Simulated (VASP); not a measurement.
Runs of VASP 6.6.1 on TiTe. The structure is that of space group F-43m (No. 216), or close to it. The cells are those of the table. 

```tsv
level	potentials or basis	spin	U	cell	k mesh	cutoff (eV)	smearing	gap on the mesh (eV)	pressure (GPa)
PBE	VASP PAW PBE potentials, release 64 (Ti_sv, Te)	off	-	a = 4.682, b = 4.682, c = 4.776 Å, angles 59.3, 59.3, 58.7°, 2 atoms	6 × 6 × 6	500	fermi-dirac 0.05 eV	none	(a)
r2SCAN	VASP PAW PBE potentials, release 64 (Ti_sv, Te)	off	-	a = 4.682 Å, angles 60.0°, 2 atoms	7 × 7 × 7	550	fermi-dirac 0.05 eV	none	(b)
r2SCAN+U	VASP PAW PBE potentials, release 64 (Ti_sv, Te)	off	Ti d U = 5.0 eV	a = 4.682 Å, angles 60.0°, 2 atoms	7 × 7 × 7	550	fermi-dirac 0.05 eV	none	-5.4
r2SCAN+D4	VASP PAW PBE potentials, release 64 (Ti_sv, Te)	off	-	a = 4.386 Å, angles 60.0°, 2 atoms	7 × 7 × 7	550	fermi-dirac 0.05 eV	none	0.1
LDA+U	VASP PAW LDA potentials, release 64 (Ti_sv, Te)	collinear	Ti d U = 7.0 eV	a = 4.682 Å, angles 60.0°, 2 atoms	5 × 5 × 5	500	gaussian 0.05 eV	none	-5.1
r2SCAN+D3(BJ)	VASP PAW PBE potentials, release 64 (Ti_sv, Te)	off	-	a = 4.382 Å, angles 60.0°, 2 atoms	7 × 7 × 7	550	fermi-dirac 0.05 eV	none	-0.1
```

Alike in all rows: task single point.

Question: Estimate the missing entries.

Answer: (a) -6.1; (b) -7.1.

Caveats: spin-orbit coupling is left out, which moves the levels of the heavy elements; the cell stands under tension (at least some runs); the PAW data sets were made with another functional, which shifts forces and pressure a little (at least some runs); the U is typed as a test and isn't derived for this compound (at least some runs); U without spin polarisation on a metal has little footing (at least some runs); three body term missing (at least some runs).

A k mesh can miss the band edges, and the runs leave out spin-orbit coupling on Te.

A gap of «none» marks levels without a gap at the run's occupations.

Wall times with 2 atoms in the input: PBE single point, 46 s; LDA+U single point, 59 s; r2SCAN+D4 single point, 93 s; r2SCAN single point, 98 s; r2SCAN+U single point, 2.1 min; r2SCAN+D3(BJ) single point, 3 min. They ran on one MPI rank of Intel Xeon 8481C. Launch command: `mpirun -np 1 vasp_std > vasp.out`. The times give a sense of scale, and aren't a controlled comparison. The hosts were shared with other jobs, which can slow a run.
